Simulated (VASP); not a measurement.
Input of a VASP 6.6.1 run:

POSCAR

```
HgTe
1.0
    0.0000000000      3.0294951719      3.0294951719
    3.0294951719      0.0000000000      3.0294951719
    3.0294951719      3.0294951719      0.0000000000
Hg Te
1 1
Direct
    0.0000000000      0.0000000000      0.0000000000
    0.2500000000      0.2500000000      0.2500000000
```

File INCAR.step1:

```
PREC     = Accurate       # precision mode
ENCUT    = 600            # plane-wave cutoff, eV
ISMEAR   = 0              # smearing method
SIGMA    = 0.1            # smearing width, eV
LREAL    = False          # projectors in reciprocal space
LASPH    = True           # aspherical terms in the spheres
NELM     = 80             # most SCF steps
GGA      = PE             # functional
ALGO     = Normal         # electronic algorithm
EDIFF    = 1E-4           # SCF threshold, eV
LWAVE    = True           # write WAVECAR
LCHARG   = False          # write CHGCAR
```

Contents of INCAR.step2:

```
PREC     = Accurate       # precision mode
ENCUT    = 600            # plane-wave cutoff, eV
EDIFF    = 1E-6           # SCF threshold, eV
ISMEAR   = 0              # smearing method
SIGMA    = 0.1            # smearing width, eV
LREAL    = False          # projectors in reciprocal space
LASPH    = True           # aspherical terms in the spheres
NELM     = 80             # most SCF steps
ALGO     = Normal         # electronic algorithm
ISIF     = 3              # what is computed and relaxed
LWAVE    = False          # write WAVECAR
LCHARG   = False          # write CHGCAR
METAGGA  = R2SCAN         # meta-GGA
LMIXTAU  = True         
IBRION   = 2              # ionic algorithm
NSW      = 70             # ionic steps
EDIFFG   = -0.008         # ionic threshold
PSTRESS  = 200.0        
ISTART   = 1
```

File KPOINTS:

```
regular mesh
0
Gamma
  12 12 12
```

Potentials or basis: VASP PAW PBE potentials, release 64 (Hg, Te).

The run is started by

```sh
$ cat potpaw_PBE.64/Hg/POTCAR potpaw_PBE.64/Te/POTCAR > POTCAR
$ cp INCAR.step1 INCAR
$ mpirun -np 1 vasp_std > vasp.out
$ cp INCAR.step2 INCAR
$ mpirun -np 1 vasp_std > vasp.out
```

Problem. What does it give for the relaxed cell?

Solution. a = 4.266 Å, b = 4.266 Å, c = 4.266 Å, α = 60.00°, β = 60.00°, γ = 60.00°.

Problem. Estimate the relaxed volume.

Solution. 27.45 Å³/atom.

Problem. Predict the band gap on the k mesh.

Solution. 0.19 eV.

Problem. Estimate the space group after relaxing (to 0.1 Å).

Solution. F-43m (No. 216).

The path:
```
step  energy change (eV)  largest force (eV/Å)  pressure (GPa)  volume (Å³)
   1              0.0000                0.0000           18.40        55.61
   2              0.2889                0.0000           23.75        53.40
   3              0.0847                0.0000           19.99        54.90
```

Caveat: the cell is relaxed towards a set pressure, so the run minimises the enthalpy, not the energy; the PAW data sets were made with another functional, which shifts forces and pressure a little; spin-orbit coupling is left out, which moves the levels of the heavy elements.

The r2SCAN cell relaxation behind this (2 atoms in its input) took 5.9 min of wall time on one MPI rank of Intel Xeon Platinum 8488C (Sapphire Rapids). The host was shared with other jobs, which can slow a run.
